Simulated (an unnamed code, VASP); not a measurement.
## Cd: VASP beside the unnamed code

INCAR

```
SYSTEM = Cd
PREC = Accurate
ENCUT = 500
EDIFF = 1E-6
ISMEAR = 0
SIGMA = 0.15
LREAL = .FALSE.
LASPH = .TRUE.
NELM = 120
ALGO = Normal
ISIF = 2
LWAVE = .FALSE.
LCHARG = .TRUE.
GGA = PE
LELF = .TRUE.
LVHAR = .TRUE.
NBANDS = 19
GGA_COMPAT = .FALSE.
```

Contents of KPOINTS:

```
Automatic mesh
0
G
  18 18 8
  0 0 0
```

Contents of POSCAR:

```
Cd
1.0
    2.9044006954      0.0000000000      0.0000000000
   -1.4522003477      2.5152847850      0.0000000000
    0.0000000000      0.0000000000      5.3367675000
Cd
2
Direct
    0.3333333333      0.6666666667      0.2500000000
    0.6666666667      0.3333333333      0.7500000000
```

Input for the unnamed code:

```yaml
crystal:
  lattice:
    - [2.9044006954, 0.0, 0.0]
    - [-1.4522003477, 2.515284785, 0.0]
    - [0.0, 0.0, 5.3367675]
  atoms:
    - { symbol: Cd, position: [0.3333333333, 0.6666666667, 0.25] }
    - { symbol: Cd, position: [0.6666666667, 0.3333333333, 0.75] }
basis:
  ecutwfc: 420
kpoints:
  mp_grid: { grid: [18, 18, 8] }
hamiltonian:
  xc: pbe
scf:
  occupations: { method: gaussian, width: 0.15 }
output:
  forces: true
  stress: true
  eigenvalues: true
```

Change from the starting cell: strain -0.025 along x and y, -0.050 along z, atoms carried along.

Alike in both runs: task single point; functional PBE; k mesh 18 × 18 × 8; occupations gaussian, width 0.15 eV; no spin polarisation.

|  | VASP | unnamed code |
| --- | --- | --- |
| version | VASP 6.6.1 | unnamed code |
| potentials or method | VASP PAW PBE potentials, release 64 (Cd) | scalar-relativistic, plane waves, PAW |
| plane-wave cutoff (eV) | 500 | 420 |
| valence electrons in the cell | 24 | 40 |

```tsv
	VASP	unnamed code	unnamed code less VASP
gap on the k mesh at the Fermi level (eV)	none	none	-
pressure (GPa)	11.2	10.6	-0.54
traceless stress, the component that is largest in VASP (GPa)	-1.66	-1.48	+0.181
```

A gap of «none» marks a metal or a gap that the smearing closes. With one functional, cell and mesh, what is left measures potentials, basis and numerics. VASP's potentials hold 24 valence electrons a cell and the unnamed code's 40, so a difference there can come from the potentials and not from the codes.

Cost of the runs:

|  | VASP | unnamed code |
| --- | --- | --- |
| wall time | not given | 7.1 s |
| run on | 1 core | 1 thread |
| processor | Intel Xeon Platinum 8488C (Sapphire Rapids) | Arm Neoverse V2 |
| launch command | `mpirun -np 1 vasp_std > vasp.out` | `dft run input.yaml --threads 1 --pin off --max-ram 2560MiB --backend cpu --events-out ev --progress --plain --runs-dir out` |

Each time is that of a single run on a host shared with other jobs, which can slow it. A run may also have computed things that aren't shown. The unnamed code was a development build.
